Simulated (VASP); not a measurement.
Set up this calculation in VASP 6.6.1, as the native input.

```yaml
Task: single point
Functional: PBE
Potentials_or_basis: VASP PAW PBE potentials, release 64 (H, Si, Cl)
Cutoff: 520 eV
k_mesh: 2 × 2 × 1
Occupations: gaussian, width 0.02 eV
Spin: no spin polarisation
Dipole_correction: no
Further_INCAR_settings: LREAL = Auto; ALGO = Normal; EDIFF = 1e-06; NBANDS = 55
```

The structure of Si16H5Cl lies in POSCAR:

```
Si16H5Cl
1.0
    7.6791800000      0.0000000000      0.0000000000
    3.8395900000      6.6503650000      0.0000000000
    0.0000000000      0.0000000000     17.4187650000
H Si Cl
5 16 1
Direct
    0.1666666792      0.1666666416      0.0574094088
    0.6666666792      0.1666666416      0.0574094088
    0.1666666416      0.6666667168      0.0574094088
    0.6666666416      0.6666667168      0.0574094088
   -0.3051842381      0.2741099173      0.4266228978
    0.1666666792      0.1666666416      0.1435233784
    0.6666666792      0.1666666416      0.1435233784
    0.1666666416      0.6666667168      0.1435233784
    0.6666666416      0.6666667168      0.1435233784
   -0.1641886415      0.3336958197      0.1785218987
    0.3332062571      0.3318831372      0.1891797151
   -0.1669004224      0.8335208669      0.1891947563
    0.3290387476      0.8310429578      0.1971519221
   -0.1414179737      0.3441271269      0.3086819301
    0.3605146718      0.2984568516      0.3243424548
   -0.1892842537      0.8476982842      0.3263565471
    0.3502529299      0.8197298945      0.3430184057
   -0.0078457642      0.0116960498      0.3506873191
    0.5029049413     -0.0070227724      0.3990369007
    0.0215180486      0.5065702409      0.3635028086
    0.5498481226      0.4442923058      0.3660931185
   -0.0031011786      0.4891520992      0.4831223683
```

These files were run (other wordings do the same):

INCAR

```
PREC = Accurate ; ENCUT = 520
EDIFF = 1E-6 ; ISMEAR = 0
SIGMA = 0.02 ; LREAL = Auto
LASPH = T ; NELM = 60
ALGO = Normal ; ISIF = 2
LWAVE = F ; LCHARG = F
GGA = PE ; NBANDS = 55
```

KPOINTS

```
Automatic mesh
0
Gamma
  2 2 1
```

Potentials or basis: VASP PAW PBE potentials, release 64 (H, Si, Cl).

Run with:

```console
$ cat potpaw_PBE.64/H/POTCAR potpaw_PBE.64/Si/POTCAR potpaw_PBE.64/Cl/POTCAR > POTCAR
$ mpirun -np 1 vasp_std > vasp.out
```

Results of the run:

```yaml
Largest_force: 1.340 eV/Å
Band_gap_on_the_k_mesh: 0.30 eV
```

Caveat: the k points lie up to 0.47 Å⁻¹ apart.

It took 5.3 min on 1 thread of Intel(R) Xeon(R) 6975P-C (Granite Rapids), on a shared host, peak memory 0.95 GiB.
